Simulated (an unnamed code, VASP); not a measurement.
**One calculation of GeBr, two programs**

```
Ge Br
1.0
     4.85162    0.00000    0.00000
    -2.42581    4.20163    0.00000
     0.00000    0.00000    7.99348
Ge Br
2 2
Direct
  0.00000 0.00000 0.00000
  0.00000 0.00000 0.50000
  0.33333 0.66667 0.75000
  0.66667 0.33333 0.25000
```

Alike in both runs: task relaxation of cell and atoms; functional PBE; k mesh 6 × 6 × 2; occupations gaussian, width 0.1 eV; no spin polarisation.

|  | VASP | unnamed code |
| --- | --- | --- |
| version | VASP 6.6.1 | unnamed code |
| potentials or method | VASP PAW PBE potentials, release 64 (Ge_d, Br) | scalar-relativistic, plane waves, PAW |
| plane-wave cutoff (eV) | 600 | 420 |
| valence electrons in the cell | 42 | 42 |

VASP gave:

- gap on the k mesh at the Fermi level, each at its own relaxed structure (eV): none
- relaxed volume (Å³/atom): 28.15
- relaxed length of the cell vector where the two differ most in proportion (Å): 5.019

Estimate the unnamed code's values.

gap on the k mesh at the Fermi level, each at its own relaxed structure (eV): none; relaxed volume (Å³/atom): 28.22; relaxed length of the cell vector where the two differ most in proportion (Å): 5.029.

A gap of «none» marks a metal or a gap that the smearing closes.

The k mesh is coarse, so the values compare programs but aren't converged. Noted on VASP's run: the volume moved by over 15 %.

How long it took:

- unnamed code: 44 s of wall time on 1 thread of an Arm Neoverse V1, started by `dft run input.yaml --threads 1 --pin off --max-ram 2048MiB --backend cpu --events-out ev --progress --plain --runs-dir out`.

Each run was timed once on a host shared with other jobs, which can slow it. The unnamed code's time covers its whole relaxation, of 12 steps. The unnamed code was a development build.
